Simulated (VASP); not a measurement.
# P in VASP: single point with LDA

Aim: the single point of P with LDA.

Program: VASP 6.6.1. These are calculated values, not measurements. Logs are shortened: lines on timing, memory, paths and dates and some standing lists are left out, and cuts for length are marked.

## Step 1: The cell of the first run

The cell holds a slab with vacuum, 4 atoms: a = 3.201 Å, b = 4.461 Å, c = 23.235 Å, α = 90.00°, β = 90.00°, γ = 90.00°.

## Step 2: Single point, LDA

INCAR

```
PREC = Accurate ; ENCUT = 400
EDIFF = 1E-6 ; ISMEAR = 0
SIGMA = 0.04 ; LREAL = F
LASPH = T ; NELM = 120
ALGO = Normal ; ISIF = 2
LWAVE = F ; LCHARG = T
LDIPOL = T ; IDIPOL = 3
DIPOL = 0.5 0.5 0.634 ; LELF = T
LVHAR = T ; LVACPOTAV = T
NBANDS = 18 ; GGA_COMPAT = F
NELMDL = -8
```

KPOINTS

```
regular mesh
0
Gamma
  12 9 1
```

POSCAR

```
P
1.0
    3.2005620690      0.0000000000      0.0000000000
    0.0000000000      4.4613895507      0.0000000000
    0.0000000000      0.0000000000     23.2351939090
P
4
Direct
    0.5000000000      0.5860255972      0.5883235859
    0.0000000000      0.9139744028      0.5883235859
    0.0000000000      0.0852289969      0.6802719930
    0.5000000000      0.4147710031      0.6802719930
```

Potentials or basis: VASP PAW LDA potentials, release 64 (P).

Run with:

```
$ cat potpaw_LDA.64/P/POTCAR > POTCAR
$ mpirun -np 1 vasp_std > vasp.out
```

OUTCAR:

```text
PREC = Accurate
   ENCUT = 400
   EDIFF = 1E-6
   ISMEAR = 0
   LREAL = F
   LASPH = T
   NELM = 120
   ISIF = 2
   NELMDL = -8

 ion  position               nearest neighbor table
   1  0.500  0.586  0.588-   2 2.17   2 2.17   4 2.27
   2  0.000  0.914  0.588-   1 2.17   1 2.17   3 2.27
   3  0.000  0.085  0.680-   4 2.17   4 2.17   2 2.27
   4  0.500  0.415  0.680-   3 2.17   3 2.17   1 2.27

  LATTYP: Found a simple orthorhombic cell.
 ALAT       =     3.2005620690
 B/A-ratio  =     1.3939393939
 C/A-ratio  =     7.2597229512

  Lattice vectors:

 A1 = (   3.2005620690,   0.0000000000,   0.0000000000)
 A2 = (   0.0000000000,   4.4613895507,   0.0000000000)
 A3 = (   0.0000000000,   0.0000000000,  23.2351939090)

Analysis of symmetry for initial positions (statically):
=====================================================================
 Subroutine PRICEL returns:
 Original cell was already a primitive cell.

 Routine SETGRP: Setting up the symmetry group for a
 simple orthorhombic supercell.

 Subroutine GETGRP returns: Found  4 space group operations
 (whereof  2 operations were pure point group operations)
 out of a pool of  8 trial point group operations.

The static configuration has the point symmetry C_1h.
 The point group associated with its full space group is C_2v.

Analysis of symmetry for dynamics (positions and initial velocities):
=====================================================================
 Subroutine PRICEL returns:
 Original cell was already a primitive cell.

 Routine SETGRP: Setting up the symmetry group for a
 simple orthorhombic supercell.

 Subroutine GETGRP returns: Found  4 space group operations
 (whereof  2 operations were pure point group operations)
 out of a pool of  8 trial point group operations.

The dynamic configuration has the point symmetry C_1h.
 The point group associated with its full space group is C_2v.

 Subroutine INISYM returns: Found  4 space group operations
 (whereof  2 operations are pure point group operations),
 and found     1 'primitive' translations

----------------------------------------------------------------------------------------

                                     Primitive cell

  volume of cell :     331.7743

  direct lattice vectors                    reciprocal lattice vectors
     3.200562069  0.000000000  0.000000000     0.312445120  0.000000000  0.000000000
     0.000000000  4.461389551  0.000000000     0.000000000  0.224145412  0.000000000
     0.000000000  0.000000000 23.235193909     0.000000000  0.000000000  0.043038160

  length of vectors
     3.200562069  4.461389551 23.235193909     0.312445120  0.224145412  0.043038160

  position of ions in fractional coordinates (direct lattice)
     0.500000000  0.586025597  0.588323586
     0.000000000  0.913974403  0.588323586
     0.000000000  0.085228997  0.680271993
     0.500000000  0.414771003  0.680271993

  ion indices of the primitive-cell ions
   primitive index   ion index
                 1           1
                 2           2
                 3           3
                 4           4

----------------------------------------------------------------------------------------

 KPOINTS: regular mesh

Automatic generation of k-mesh.
 Grid dimensions read from file:
 generate k-points for:   12    9    1

 Generating k-lattice:

  Cartesian coordinates                     Fractional coordinates (reciprocal lattice)
     0.026037093  0.000000000  0.000000000     0.083333333  0.000000000  0.000000000
     0.000000000  0.024905046  0.000000000     0.000000000  0.111111111  0.000000000
     0.000000000  0.000000000  0.043038160     0.000000000  0.000000000  1.000000000

  Length of vectors
     0.026037093  0.024905046  0.043038160

  Shift w.r.t. Gamma in fractional coordinates (k-lattice)
     0.000000000  0.000000000  0.000000000

 Subroutine IBZKPT returns following result:
 ===========================================

 Found     35 irreducible k-points:

 Following reciprocal coordinates:
            Coordinates               Weight
  0.000000  0.000000  0.000000      1.000000
  0.083333  0.000000  0.000000      2.000000
  0.166667  0.000000  0.000000      2.000000
  0.250000  0.000000  0.000000      2.000000
  0.333333  0.000000  0.000000      2.000000
  0.416667  0.000000  0.000000      2.000000
[... 16 lines left out ...]
  0.083333  0.333333  0.000000      4.000000
  0.166667  0.333333  0.000000      4.000000
 [... further k-points ...]
   k-points           NKPTS =     35   k-points in BZ     NKDIM =     35   number of bands    NBANDS=     18
   number of dos      NEDOS =    301   number of ions     NIONS =      4
   total plane-waves  NPLWV = 115200
   dimension x,y,z NGX =    24 NGY =   30 NGZ =  160
   dimension x,y,z NGXF=    48 NGYF=   60 NGZF=  320
   ions per type =               4
   NGX,Y,Z   is equivalent  to a cutoff of  12.47, 11.18, 11.45 a.u.
   NGXF,Y,Z  is equivalent  to a cutoff of  24.93, 22.36, 22.90 a.u.
 SYSTEM =  unknown system
   PREC   = accura    normal or accurate (medium, high low for compatibility)
   ISTART =      0    job   : 0-new  1-cont  2-samecut
   ICHARG =      2    charge: 1-file 2-atom 10-const
   ISPIN  =      1    spin polarized calculation?
   LNONCOLLINEAR =      F non collinear calculations
   LSORBIT =      F    spin-orbit coupling
   LASPH  =      T    aspherical Exc in radial PAW
   ENCUT  =  400.0 eV  29.40 Ry    5.42 a.u.   5.22  7.28 37.89*2*pi/ulx,y,z
   NELM   =    120;   NELMIN=  2; NELMDL= -8     # of ELM steps
   EDIFF  = 0.1E-05   stopping-criterion for ELM
   LREAL  =      F    real-space projection
   EDIFFG = 0.1E-04   stopping-criterion for IOM
   NSW    =      0    number of steps for IOM
   IBRION =     -1    ionic relax: 0-MD 1-quasi-New 2-CG
   NFREE  =      0    steps in history (QN), initial steepest desc. (CG)
   ISIF   =      2    stress and relaxation
   ISYM   =      2    0-nonsym 1-usesym 2-fastsym
   POTIM  = 0.5000    time-step for ionic-motion
   TEBEG  =    0.0;   TEEND  =   0.0 temperature during run
   PSTRESS=    0.0 pullay stress
   NELECT =      20.0000    total number of electrons
   NUPDOWN=      -1.0000    fix difference up-down
   EMIN   =  10.00;   EMAX   =-10.00  energy-range for DOS
   EFERMI =   0.00;   METHOD = LEGACY
   ISMEAR =     0;   SIGMA  =   0.04  broadening in eV -4-tet -1-fermi 0-gaus
   EFERMI_NEDOS =   21; number of points for ismear=-14 and -15
   IALGO  =     38    algorithm
   IMIX   =      4    mixing-type and parameters
     AMIX     =   0.40;   BMIX     =  1.00
     AMIX_MAG =   1.60;   BMIX_MAG =  1.00
  volume/ion in A,a.u.               =      82.94       559.73
  Fermi-wavevector in a.u.,A,eV,Ry     =   0.641905  1.213024  5.606168  0.412042
  Thomas-Fermi vector in A             =   1.708399
   LORBIT       =      0    0 simple, 1 ext, 2 COOP (PROOUT), +10 PAW based schemes
   GGA     = CA    functional components
   LHFCALC =     F    Hartree Fock is set to
   AEXX    =    0.0000 exact exchange contribution
   IVDW    =     0    specifies the selected vdW correction
   LEPSILON=     F    determine dielectric tensor
   LRPA    =     F    only Hartree local field effects (RPA)
 non-spin polarized calculation
 Gauss-broadening in eV      SIGMA  =   0.04
  energy-cutoff  :      400.00
  volume of cell :      331.77
 maximum number of plane-waves:      6074
 NGX is ok and might be reduce to    24

 dipolmoment           0.000000      0.000000      0.000022 electrons x Angstroem

 number of electron      20.0000001 magnetization

 dipolmoment           0.000000      0.000000     -0.000082 electrons x Angstroem

 Free energy of the ion-electron system (eV)
  ---------------------------------------------------
  ext. energy  EPLUGINS =         0.00000000
  ---------------------------------------------------
  free energy    TOTEN  =       -23.72808226 eV

  energy without entropy =      -23.72808226  energy(sigma->0) =      -23.72808226

 E-fermi :  -2.3248     XC(G=0):  -2.7698

 val. band max:       -2.4972553114   @ k =   0.0833   0.0000   0.0000
 cond. band min:      -2.1509242419   @ k =   0.0000   0.0000   0.0000
 fundamental gap:      0.3463310695
 Fermi energy:        -2.3248370733

 k-point     1 :       0.0000    0.0000    0.0000
  band No.  band energies     occupation
      1     -17.9067      2.00000
      2     -15.4666      2.00000
      3     -11.4696      2.00000
      4      -8.5565      2.00000
      5      -7.3954      2.00000
      6      -7.1545      2.00000
[... 10 lines left out ...]
     17       2.7113      0.00000
     18       3.0411      0.00000

 k-point     2 :       0.0833    0.0000    0.0000
  band No.  band energies     occupation
      1     -17.8172      2.00000
      2     -15.3746      2.00000
      3     -11.4918      2.00000
      4      -8.4846      2.00000
      5      -7.3147      2.00000
      6      -7.1920      2.00000
[... 10 lines left out ...]
     17       2.8147      0.00000
     18       3.0997      0.00000

 k-point     3 :       0.1667    0.0000    0.0000
  band No.  band energies     occupation
      1     -17.5498      2.00000
      2     -15.0993      2.00000
      3     -11.6258      2.00000
      4      -8.2756      2.00000
      5      -7.5422      2.00000
      6      -7.3458      2.00000
[... 10 lines left out ...]
     17       2.4324      0.00000
     18       2.9656      0.00000

 k-point     4 :       0.2500    0.0000    0.0000
  band No.  band energies     occupation
      1     -17.1078      2.00000
      2     -14.6423      2.00000
      3     -12.0522      2.00000
      4      -8.5635      2.00000
      5      -8.0199      2.00000
      6      -7.9539      2.00000
[... 375 lines left out ...]
      4     -10.2924      2.00000
      5      -6.5872      2.00000
      6      -5.3725      2.00000
[... 10 lines left out ...]
     17       2.7739      0.00000
     18       3.1194      0.00000

 k-point    23 :       0.0833    0.3333    0.0000
  band No.  band energies     occupation
      1     -17.2580      2.00000
      2     -15.9805      2.00000
      3     -11.6908      2.00000
      4     -10.2369      2.00000
      5      -6.5310      2.00000
      6      -6.2709      2.00000
[... 10 lines left out ...]
     17       2.8720      0.00000
     18       3.1460      0.00000

 k-point    24 :       0.1667    0.3333    0.0000
  band No.  band energies     occupation
      1     -16.9950      2.00000
      2     -15.7210      2.00000
      3     -11.6101      2.00000
      4     -10.1039      2.00000
      5      -7.5114      2.00000
      6      -6.7061      2.00000
[... 10 lines left out ...]
     17       3.0529      0.00000
     18       3.1592      0.00000

 [... further k-points ...]
[... 5 lines left out ...]
  --------------------------------------------------------------------------------------
  -------------------------------------------------------------------------------------
  Total        1.8019126      0.3093112     -1.2157943      0.0000000      0.0000000      0.0000000
  in kB        8.7016500      1.4937007     -5.8712152      0.0000000      0.0000000      0.0000000
  external PRESSURE =       1.4413785 kB  Pullay stress =       0.0000000 kB

 VOLUME and BASIS-vectors are now :
 -----------------------------------------------------------------------------
  energy-cutoff  :      400.00
  volume of cell :      331.77
      direct lattice vectors                 reciprocal lattice vectors
     3.200562069  0.000000000  0.000000000     0.312445120  0.000000000  0.000000000
     0.000000000  4.461389551  0.000000000     0.000000000  0.224145412  0.000000000
     0.000000000  0.000000000 23.235193909     0.000000000  0.000000000  0.043038160

 POSITION                                       TOTAL-FORCE (eV/Angst)
 -----------------------------------------------------------------------------------
      1.60028      2.61449     13.66981         0.000000     -0.303628      0.282642
      0.00000      4.07760     13.66981         0.000000      0.303628      0.282642
      0.00000      0.38024     15.80625         0.000000     -0.206465     -0.282642
      1.60028      1.85046     15.80625         0.000000      0.206465     -0.282642
 -----------------------------------------------------------------------------------
    total drift:                               -0.000000      0.000000      0.000036

  FREE ENERGIE OF THE ION-ELECTRON SYSTEM (eV)
  ---------------------------------------------------
  free  energy   TOTEN  =       -23.7280822588 eV

  energy  without entropy=      -23.7280822588  energy(sigma->0) =      -23.72808226

 vacuum level on the upper side and lower side of the slab         2.541         2.542
```

It took 5 min on 1 thread of Intel Xeon 8481C, shared host; peak memory 0.3 GiB.

What came out:

* Free energy: -23.7281 eV
* Largest force: 0.415 eV/Å
* Band gap on the k mesh: 0.35 eV (least direct gap 0.36 eV)

Forces on the atoms (eV/Å):
```
P    0.000 -0.304  0.283
P    0.000  0.304  0.283
P    0.000 -0.206 -0.283
P    0.000  0.206 -0.283
```

Levels at points of the mesh, in eV from the valence-band top:
| k point | band 7 | band 8 | band 9 | band 10 | band 11 | band 12 | band 13 | band 14 |
| --- | --- | --- | --- | --- | --- | --- | --- | --- |
| (0.00, 0.00, 0.00) | -3.28 | -2.13 | -1.73 | -0.02 | 0.35 | 1.72 | 2.96 | 3.79 |
| (0.50, 0.00, 0.00) | -2.79 | -2.79 | -2.11 | -2.11 | 1.06 | 1.06 | 1.84 | 1.84 |
